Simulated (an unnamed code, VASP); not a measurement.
## GaAs in VASP and in the unnamed code

```
CELL_PARAMETERS angstrom
0.00000 2.83309 2.83309
2.83309 0.00000 2.83309
2.83309 2.83309 0.00000
ATOMIC_POSITIONS crystal
Ga 0.00000 0.00000 0.00000
As 0.25000 0.25000 0.25000
```

Alike in both runs: task single point; functional PBE-based screened hybrid with a share of 0.5 of exact exchange and HFSCREEN = 0.2078; k mesh 4 × 4 × 4; no spin polarisation.

```csv
,VASP,unnamed code
version,VASP 6.6.1,unnamed code
potentials or method,"VASP PAW PBE potentials, release 64 (Ga_d, As)",plane waves
plane-wave cutoff (eV),520,420
occupations,"gaussian, width 0.01 eV",fixed
valence electrons in the cell,18,28
```

|  | VASP | unnamed code | unnamed code less VASP |
| --- | --- | --- | --- |
| gap on the k mesh at the Fermi level (eV) | 2.49 | 2.49 | +0.005 |
| pressure (GPa) | -1.5 | -0.9 | +0.59 |

VASP's potentials were made for PBE, not for PBE-based screened hybrid. VASP's potentials hold 18 valence electrons a cell and the unnamed code's 28, so a difference there can come from the potentials and not from the codes. The unnamed code's warnings: stress exchange threshold loose, stress scf threshold loose.

The k mesh is coarse, so the values compare programs but aren't converged.

Run times:

|  | VASP | unnamed code |
| --- | --- | --- |
| wall time | not given | 12 s |
| run on | 1 core | 4 threads |
| processor | Intel Xeon Platinum 8375C (Ice Lake) | Arm Neoverse N1 |
| launch command | `mpirun -np 1 vasp_std > vasp.out` | `dft run input.yaml --threads 4 --pin off --max-ram 3686MiB --backend cpu --events-out ev --progress --plain --runs-dir out` |

Each time is that of a single run on a host shared with other jobs, which can slow it. A run may also have computed things that aren't shown. The unnamed code was a development build.
